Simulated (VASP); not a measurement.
# SiSnGe2 (P-4m2) in VASP: further runs

SiSnGe2 is run at these levels: PBE; tasks: single point.

All numbers are computed with VASP 6.6.1; they aren't measurements. Logs are shortened: lines on timing, memory, paths and dates and some standing lists are left out, and cuts for length are marked.

## Step 1: The cell of the first run

It takes space group P-4m2 (No. 115, tetragonal). Conventional cell: a = 4.160 Å, b = 4.160 Å, c = 5.941 Å, α = 90.00°, β = 90.00°, γ = 90.00°. Si (site symmetry -4m2) has 4 Ge at 2.47 Å within 3.3 Å. Sn (site symmetry -4m2) has 4 Ge at 2.64 Å within 3.5 Å. Ge (site symmetry 2mm) has 2 Si at 2.47 Å and 2 Sn at 2.64 Å within 3.3 Å.

## Step 2: Single point, PBE

Contents of INCAR:

```
SYSTEM = SiSnGe2
  PREC = Accurate
  ENCUT = 520
  EDIFF = 1E-7
  ISMEAR = -1
  SIGMA = 0.15
  LREAL = .FALSE.
  LASPH = .TRUE.
  NELM = 60
  ALGO = Normal
  ISIF = 2
  LWAVE = .FALSE.
  LCHARG = .FALSE.
  GGA = PE
  NBANDS = 31
```

Contents of KPOINTS:

```
regular mesh
0
G
  10 10 8
  0 0 0
```

Contents of POSCAR:

```
SiSnGe2
1.0
    4.1601036747      0.0000000000      0.0000000000
    0.0000000000      4.1601036747      0.0000000000
    0.0000000000      0.0000000000      5.9408870430
Si Sn Ge
1 1 2
Direct
    0.0000000000      0.0000000000      0.0000000000
    0.5000000000      0.5000000000      0.5000000000
    0.5000000000      0.0000000000      0.7748254608
    0.0000000000      0.5000000000      0.2251745392
```

Potentials or basis: VASP PAW PBE potentials, release 64 (Si, Sn_d, Ge_d).

Launch:

```console
> cat potpaw_PBE.64/Si/POTCAR potpaw_PBE.64/Sn_d/POTCAR potpaw_PBE.64/Ge_d/POTCAR > POTCAR
> mpirun -np 1 vasp_std > vasp.out
```

OUTCAR:

```text
SYSTEM = SiSnGe2
   PREC = Accurate
   ENCUT = 520
   EDIFF = 1E-7
   ISMEAR = -1
   LREAL = .FALSE.
   LASPH = .TRUE.
   NELM = 60
   ISIF = 2
   GGA = PE

 ion  position               nearest neighbor table
   1  0.000  0.000  0.000-   3 2.47   4 2.47   4 2.47   3 2.47
   2  0.500  0.500  0.500-   3 2.64   4 2.64   3 2.64   4 2.64
   3  0.500  0.000  0.775-   1 2.47   1 2.47   2 2.64   2 2.64
   4  0.000  0.500  0.225-   1 2.47   1 2.47   2 2.64   2 2.64

  LATTYP: Found a simple tetragonal cell.
 ALAT       =     4.1601036747
 C/A-ratio  =     1.4280622570

  Lattice vectors:

 A1 = (   4.1601036747,   0.0000000000,   0.0000000000)
 A2 = (   0.0000000000,   4.1601036747,   0.0000000000)
 A3 = (   0.0000000000,   0.0000000000,   5.9408870430)

Analysis of symmetry for initial positions (statically):
=====================================================================
 Subroutine PRICEL returns:
 Original cell was already a primitive cell.

 Routine SETGRP: Setting up the symmetry group for a
 simple tetragonal supercell.

 Subroutine GETGRP returns: Found  8 space group operations
 (whereof  8 operations were pure point group operations)
 out of a pool of 16 trial point group operations.

The static configuration has the point symmetry D_2d.

Analysis of symmetry for dynamics (positions and initial velocities):
=====================================================================
 Subroutine PRICEL returns:
 Original cell was already a primitive cell.

 Routine SETGRP: Setting up the symmetry group for a
 simple tetragonal supercell.

 Subroutine GETGRP returns: Found  8 space group operations
 (whereof  8 operations were pure point group operations)
 out of a pool of 16 trial point group operations.

The dynamic configuration has the point symmetry D_2d.

 Subroutine INISYM returns: Found  8 space group operations
 (whereof  8 operations are pure point group operations),
 and found     1 'primitive' translations

----------------------------------------------------------------------------------------

                                     Primitive cell

  volume of cell :     102.8157

  direct lattice vectors                    reciprocal lattice vectors
     4.160103675  0.000000000  0.000000000     0.240378625  0.000000000  0.000000000
     0.000000000  4.160103675  0.000000000     0.000000000  0.240378625  0.000000000
     0.000000000  0.000000000  5.940887043     0.000000000  0.000000000  0.168325032

  length of vectors
     4.160103675  4.160103675  5.940887043     0.240378625  0.240378625  0.168325032

  position of ions in fractional coordinates (direct lattice)
     0.000000000  0.000000000  0.000000000
     0.500000000  0.500000000  0.500000000
     0.500000000  0.000000000  0.774825461
     0.000000000  0.500000000  0.225174539

  ion indices of the primitive-cell ions
   primitive index   ion index
                 1           1
                 2           2
                 3           3
                 4           4

----------------------------------------------------------------------------------------

 KPOINTS: regular mesh

Automatic generation of k-mesh.
 Grid dimensions read from file:
 generate k-points for:   10   10    8

 Generating k-lattice:

  Cartesian coordinates                     Fractional coordinates (reciprocal lattice)
     0.024037862  0.000000000  0.000000000     0.100000000  0.000000000  0.000000000
     0.000000000  0.024037862  0.000000000     0.000000000  0.100000000  0.000000000
     0.000000000  0.000000000  0.021040629     0.000000000  0.000000000  0.125000000

  Length of vectors
     0.024037862  0.024037862  0.021040629

  Shift w.r.t. Gamma in fractional coordinates (k-lattice)
     0.000000000  0.000000000  0.000000000

 Subroutine IBZKPT returns following result:
 ===========================================

 Found    105 irreducible k-points:

 Following reciprocal coordinates:
            Coordinates               Weight
  0.000000  0.000000  0.000000      1.000000
  0.100000  0.000000  0.000000      4.000000
  0.200000  0.000000  0.000000      4.000000
  0.300000  0.000000  0.000000      4.000000
  0.400000  0.000000  0.000000      4.000000
  0.500000  0.000000  0.000000      2.000000
[... 16 lines left out ...]
  0.100000  0.000000  0.125000      8.000000
  0.200000  0.000000  0.125000      8.000000
 [... further k-points ...]
   k-points           NKPTS =    105   k-points in BZ     NKDIM =    105   number of bands    NBANDS=     31
   number of dos      NEDOS =    301   number of ions     NIONS =      4
   total plane-waves  NPLWV =  49152
   dimension x,y,z NGX =    32 NGY =   32 NGZ =   48
   dimension x,y,z NGXF=    64 NGYF=   64 NGZF=   96
   ions per type =               1   1   2
   NGX,Y,Z   is equivalent  to a cutoff of  12.79, 12.79, 13.43 a.u.
   NGXF,Y,Z  is equivalent  to a cutoff of  25.58, 25.58, 26.86 a.u.
 SYSTEM =  SiSnGe2
   PREC   = accura    normal or accurate (medium, high low for compatibility)
   ISTART =      0    job   : 0-new  1-cont  2-samecut
   ICHARG =      2    charge: 1-file 2-atom 10-const
   ISPIN  =      1    spin polarized calculation?
   LNONCOLLINEAR =      F non collinear calculations
   LSORBIT =      F    spin-orbit coupling
   LASPH  =      T    aspherical Exc in radial PAW
   ENCUT  =  520.0 eV  38.22 Ry    6.18 a.u.   7.74  7.74 11.05*2*pi/ulx,y,z
   NELM   =     60;   NELMIN=  2; NELMDL= -5     # of ELM steps
   EDIFF  = 0.1E-06   stopping-criterion for ELM
   LREAL  =      F    real-space projection
   EDIFFG = 0.1E-05   stopping-criterion for IOM
   NSW    =      0    number of steps for IOM
   IBRION =     -1    ionic relax: 0-MD 1-quasi-New 2-CG
   NFREE  =      0    steps in history (QN), initial steepest desc. (CG)
   ISIF   =      2    stress and relaxation
   ISYM   =      2    0-nonsym 1-usesym 2-fastsym
   POTIM  = 0.5000    time-step for ionic-motion
   TEBEG  =    0.0;   TEEND  =   0.0 temperature during run
   PSTRESS=    0.0 pullay stress
   NELECT =      46.0000    total number of electrons
   NUPDOWN=      -1.0000    fix difference up-down
   EMIN   =  10.00;   EMAX   =-10.00  energy-range for DOS
   EFERMI =   0.00;   METHOD = LEGACY
   ISMEAR =    -1;   SIGMA  =   0.15  broadening in eV -4-tet -1-fermi 0-gaus
   EFERMI_NEDOS =   21; number of points for ismear=-14 and -15
   IALGO  =     38    algorithm
   IMIX   =      4    mixing-type and parameters
     AMIX     =   0.40;   BMIX     =  1.00
     AMIX_MAG =   1.60;   BMIX_MAG =  1.00
  volume/ion in A,a.u.               =      25.70       173.46
  Fermi-wavevector in a.u.,A,eV,Ry     =   1.252105  2.366136 21.330780  1.567768
  Thomas-Fermi vector in A             =   2.386021
   LORBIT       =      0    0 simple, 1 ext, 2 COOP (PROOUT), +10 PAW based schemes
   GGA     = PE    functional components
   LHFCALC =     F    Hartree Fock is set to
   AEXX    =    0.0000 exact exchange contribution
   IVDW    =     0    specifies the selected vdW correction
   LEPSILON=     F    determine dielectric tensor
   LRPA    =     F    only Hartree local field effects (RPA)
 non-spin polarized calculation
  energy-cutoff  :      520.00
  volume of cell :      102.82
 maximum number of plane-waves:      2794
 NGX is ok and might be reduce to    32
   NGX = 15   NGY = 15   NGZ = 23

 number of electron      46.0000019 magnetization

 Free energy of the ion-electron system (eV)
  ---------------------------------------------------
  ext. energy  EPLUGINS =         0.00000000
  ---------------------------------------------------
  free energy    TOTEN  =       -18.01347956 eV

  energy without entropy =      -17.99017343  energy(sigma->0) =      -18.00182650

 E-fermi :   5.1906     XC(G=0):  -9.3497

 val. band max:        5.1477611403   @ k =   0.1000   0.0000   0.0000
 cond. band min:       5.1944575897   @ k =   0.0000   0.0000   0.0000
 fundamental gap:      0.0466964494
 Fermi energy:         5.1905615452

 k-point     1 :       0.0000    0.0000    0.0000
  band No.  band energies     occupation
      1     -19.4256      2.00000
      2     -19.4256      2.00000
      3     -19.4193      2.00000
      4     -19.4137      2.00000
      5     -19.4054      2.00000
      6     -19.4054      2.00000
[... 23 lines left out ...]
     30      11.2837      0.00000
     31      13.2745      0.00000

 k-point     2 :       0.1000    0.0000    0.0000
  band No.  band energies     occupation
      1     -19.4256      2.00000
      2     -19.4255      2.00000
      3     -19.4189      2.00000
      4     -19.4136      2.00000
      5     -19.4056      2.00000
      6     -19.4055      2.00000
[... 23 lines left out ...]
     30      11.6668      0.00000
     31      12.4989      0.00000

 k-point     3 :       0.2000    0.0000    0.0000
  band No.  band energies     occupation
      1     -19.4256      2.00000
      2     -19.4251      2.00000
      3     -19.4178      2.00000
      4     -19.4133      2.00000
      5     -19.4061      2.00000
      6     -19.4056      2.00000
[... 23 lines left out ...]
     30      11.6859      0.00000
     31      12.1045      0.00000

 k-point     4 :       0.3000    0.0000    0.0000
  band No.  band energies     occupation
      1     -19.4257      2.00000
      2     -19.4244      2.00000
      3     -19.4165      2.00000
      4     -19.4132      2.00000
      5     -19.4068      2.00000
      6     -19.4058      2.00000
[... 635 lines left out ...]
     30      11.5642      0.00000
     31      12.7128      0.00000

 k-point    23 :       0.1000    0.0000    0.1250
  band No.  band energies     occupation
      1     -19.4256      2.00000
      2     -19.4255      2.00000
      3     -19.4187      2.00000
      4     -19.4138      2.00000
      5     -19.4056      2.00000
      6     -19.4055      2.00000
[... 23 lines left out ...]
     30      11.9069      0.00000
     31      12.4110      0.00000

 k-point    24 :       0.2000    0.0000    0.1250
  band No.  band energies     occupation
      1     -19.4256      2.00000
      2     -19.4252      2.00000
      3     -19.4176      2.00000
      4     -19.4135      2.00000
      5     -19.4061      2.00000
      6     -19.4057      2.00000
[... 23 lines left out ...]
     30      11.5195      0.00000
     31      11.5732      0.00000

 [... further k-points ...]

------------------------ aborting loop because EDIFF is reached ----------------------------------------

  FORCE on cell =-STRESS in cart. coord.  units (eV):
  Direction    XX          YY          ZZ          XY          YZ          ZX
  --------------------------------------------------------------------------------------
  -------------------------------------------------------------------------------------
  Total       -0.0364316     -0.0364316     -0.0323794      0.0000000      0.0000000     -0.0000000
  in kB       -0.5677131     -0.5677131     -0.5045688      0.0000000      0.0000000     -0.0000000
  external PRESSURE =      -0.5466650 kB  Pullay stress =       0.0000000 kB

 VOLUME and BASIS-vectors are now :
 -----------------------------------------------------------------------------
  energy-cutoff  :      520.00
  volume of cell :      102.82
      direct lattice vectors                 reciprocal lattice vectors
     4.160103675  0.000000000  0.000000000     0.240378625  0.000000000  0.000000000
     0.000000000  4.160103675  0.000000000     0.000000000  0.240378625  0.000000000
     0.000000000  0.000000000  5.940887043     0.000000000  0.000000000  0.168325032

 POSITION                                       TOTAL-FORCE (eV/Angst)
 -----------------------------------------------------------------------------------
      0.00000      0.00000      0.00000         0.000000     -0.000000      0.000000
      2.08005      2.08005      2.97044         0.000000      0.000000      0.000000
      2.08005      0.00000      4.60315         0.000000     -0.000000      0.001859
      0.00000      2.08005      1.33774         0.000000     -0.000000     -0.001859
 -----------------------------------------------------------------------------------
    total drift:                                0.000000      0.000000     -0.000000

  FREE ENERGIE OF THE ION-ELECTRON SYSTEM (eV)
  ---------------------------------------------------
  free  energy   TOTEN  =       -18.0134795584 eV

  energy  without entropy=      -17.9901734335  energy(sigma->0) =      -18.00182650
```

Run time: 3 min. Hardware: 1 thread of Intel Xeon 6975P-C, shared host; peak memory 0.44 GiB.

What came out:

- Free energy: -18.0135 eV
- Pressure: -0.1 GPa
- Band gap on the k mesh: zero (band 23 reaches 5.19 eV, above the bottom of band 24 at 5.13 eV)

Levels at points of the mesh, in eV from the Fermi level:
```csv
k point,band 19,band 20,band 21,band 22,band 23,band 24,band 25,band 26,band 27,band 28
"(0.00, 0.00, 0.00)",-2.96,-2.96,-0.33,-0.26,0.00,0.00,0.51,1.00,2.33,2.33
"(0.50, 0.00, 0.00)",-6.02,-3.71,-3.42,-1.99,-0.91,1.14,2.47,4.09,4.10,4.38
"(0.50, 0.50, 0.00)",-7.47,-3.11,-2.86,-2.86,-2.59,0.40,0.51,0.51,1.29,7.85
"(0.00, 0.00, 0.50)",-4.32,-2.45,-2.45,-1.38,-1.38,0.56,1.09,2.25,3.03,5.13
"(0.50, 0.00, 0.50)",-6.89,-1.95,-1.43,-1.34,-0.76,-0.06,0.24,2.90,3.32,3.46
"(0.50, 0.50, 0.50)",-7.32,-3.62,-3.59,-3.58,-3.58,3.67,3.67,3.97,4.02,4.09
```

Caveat: spin-orbit coupling is left out, which moves the levels of the heavy elements.

## Step 3: Single point, PBE (volume scaled by 1.02, then relaxed in part)

Contents of INCAR:

```
PREC = Accurate
ENCUT = 520
EDIFF = 1E-6
ISMEAR = -1
SIGMA = 0.15
LREAL = F
LASPH = T
NELM = 100
ALGO = Normal
ISIF = 2
LWAVE = F
LCHARG = F
GGA = PE
NBANDS = 31
```

Contents of KPOINTS:

```
regular mesh
0
Gamma
  10 10 8
```

Contents of POSCAR:

```
SiSnGe2
1.0
    4.1877239389      0.0000000000      0.0000000000
    0.0000000000      4.1877239389      0.0000000000
    0.0000000000      0.0000000000      5.9800344425
Si Sn Ge
1 1 2
Direct
    0.0000000000      0.0000000000      0.0000000000
    0.5000000000      0.5000000000      0.5000000000
    0.5000000000      0.0000000000      0.7745576452
    0.0000000000      0.5000000000      0.2254423548
```

Potentials or basis: VASP PAW PBE potentials, release 64 (Si, Sn_d, Ge_d).

Launch:

```console
> cat potpaw_PBE.64/Si/POTCAR potpaw_PBE.64/Sn_d/POTCAR potpaw_PBE.64/Ge_d/POTCAR > POTCAR
> mpirun -np 1 vasp_std > vasp.out
```

It took 2.6 min on 1 thread of Intel Xeon 6975P-C, shared host; peak memory 0.45 GiB.

Results (log left out):

```yaml
Free_energy: -18.0063 eV
Pressure: -1.1 GPa
Band_gap_on_the_k_mesh: zero (band 23 reaches 5.00 eV, above the bottom of band 24 at 4.89 eV)
```

Forces in eV/Å, atoms in the order of the input:
```
Si   0.000  0.000  0.000
Sn   0.000  0.000  0.000
Ge   0.000  0.000  0.003
Ge   0.000  0.000 -0.003
```

Levels at points of the mesh, in eV from the Fermi level:
```tsv
k point	band 21	band 22	band 23	band 24	band 25	band 26
(0.00, 0.00, 0.00)	-0.39	-0.30	0.01	0.01	0.54	1.02
(0.50, 0.00, 0.00)	-3.33	-1.93	-0.88	1.13	2.42	4.06
(0.50, 0.50, 0.00)	-2.79	-2.79	-2.52	0.44	0.55	0.55
(0.00, 0.00, 0.50)	-2.38	-1.33	-1.33	0.59	1.12	2.22
(0.50, 0.00, 0.50)	-1.38	-1.30	-0.73	-0.10	0.19	2.91
(0.50, 0.50, 0.50)	-3.50	-3.49	-3.49	3.61	3.61	3.90
```

Caveat: the cell differs from its parent crystal (volume scaled by 1.02, then relaxed in part); spin-orbit coupling is left out, which moves the levels of the heavy elements.

## Step 4: Single point, PBE

This run uses another cell than the first one, of 21.56 Å³/atom, 0.839 times its volume.

Contents of INCAR:

```
SYSTEM = SiSnGe2
PREC     = Accurate       ! precision mode
ENCUT    = 520            ! plane-wave cutoff, eV
EDIFF    = 1E-7           ! SCF threshold, eV
ISMEAR   = -1             ! smearing method
SIGMA    = 0.15           ! smearing width, eV
LREAL    = .False.        ! projectors in reciprocal space
LASPH    = .True.         ! aspherical terms in the spheres
NELM     = 80             ! most SCF steps
ALGO     = Normal         ! electronic algorithm
ISIF     = 2              ! what is computed and relaxed
LWAVE    = .False.        ! write WAVECAR
LCHARG   = .False.        ! write CHGCAR
GGA      = PE             ! functional
NBANDS   = 31             ! bands
```

Contents of KPOINTS:

```
Automatic mesh
0
Gamma
  12 12 8
  0 0 0
```

Contents of POSCAR:

```
SiSnGe2
1.0
    3.9220923799      0.0000000000      0.0000000000
    0.0000000000      3.9220923799      0.0000000000
    0.0000000000      0.0000000000      5.6056489919
Si Sn Ge
1 1 2
Direct
    0.0000000000      0.0000000000      0.0000000000
    0.5000000000      0.5000000000      0.5000000000
    0.5000000000      0.0000000000      0.7775497143
    0.0000000000      0.5000000000      0.2224502857
```

Launch:

```console
> cat potpaw_PBE.64/Si/POTCAR potpaw_PBE.64/Sn_d/POTCAR potpaw_PBE.64/Ge_d/POTCAR > POTCAR
> mpirun -np 1 vasp_std > vasp.out
```

Wall time 4.4 min (1 thread of Intel Xeon 6975P-C, shared host); peak memory 0.44 GiB.

Results (log left out):

```yaml
Free_energy: -17.3627 eV
Pressure: 14.9 GPa
Largest_force: 0.006 eV/Å
```

Forces in eV/Å, atoms in the order of the input:
```
Si   0.000  0.000  0.000
Sn   0.000  0.000  0.000
Ge   0.000  0.000  0.006
Ge   0.000  0.000 -0.006
```

Levels at points of the mesh, in eV from the Fermi level:
```tsv
k point	band 19	band 20	band 21	band 22	band 23	band 24	band 25	band 26	band 27	band 28
(0.00, 0.00, 0.00)	-3.58	-3.58	-0.58	0.04	0.04	0.45	0.46	1.61	2.42	2.42
(0.50, 0.00, 0.00)	-6.38	-4.51	-4.16	-2.38	-1.10	1.29	2.90	4.34	4.58	4.90
(0.50, 0.50, 0.00)	-8.07	-3.76	-3.44	-3.44	-3.11	0.11	0.22	0.22	1.13	8.89
(0.00, 0.00, 0.50)	-4.29	-2.97	-2.97	-1.68	-1.68	0.33	0.94	2.54	3.48	5.75
(0.50, 0.00, 0.50)	-7.69	-2.33	-1.70	-1.57	-0.87	0.43	0.80	2.82	3.32	3.54
(0.50, 0.50, 0.50)	-7.81	-4.50	-4.39	-4.39	-4.37	4.12	4.12	4.27	4.27	4.54
```

Caveat: spin-orbit coupling is left out, which moves the levels of the heavy elements.

## Step 5: Overview

```tsv
cell	k mesh	gap on the mesh (eV)	pressure (GPa)
a = 4.160, b = 4.160, c = 5.941 Å, 4 atoms	10 × 10 × 8	none	-0.1
a = 4.188, b = 4.188, c = 5.980 Å, 4 atoms	10 × 10 × 8	none	-1.1
a = 3.922, b = 3.922, c = 5.606 Å, 4 atoms	12 × 12 × 8	-	14.9
```

Alike in all rows: task single point; level PBE; potentials or basis VASP PAW PBE potentials, release 64 (Si, Sn_d, Ge_d); no spin polarisation; cutoff (eV) 520; smearing fermi-dirac 0.15 eV.

Caveats: spin-orbit coupling is left out, which moves the levels of the heavy elements.

Total energies depend on the potentials used, so only differences within one code and one set of settings carry meaning.
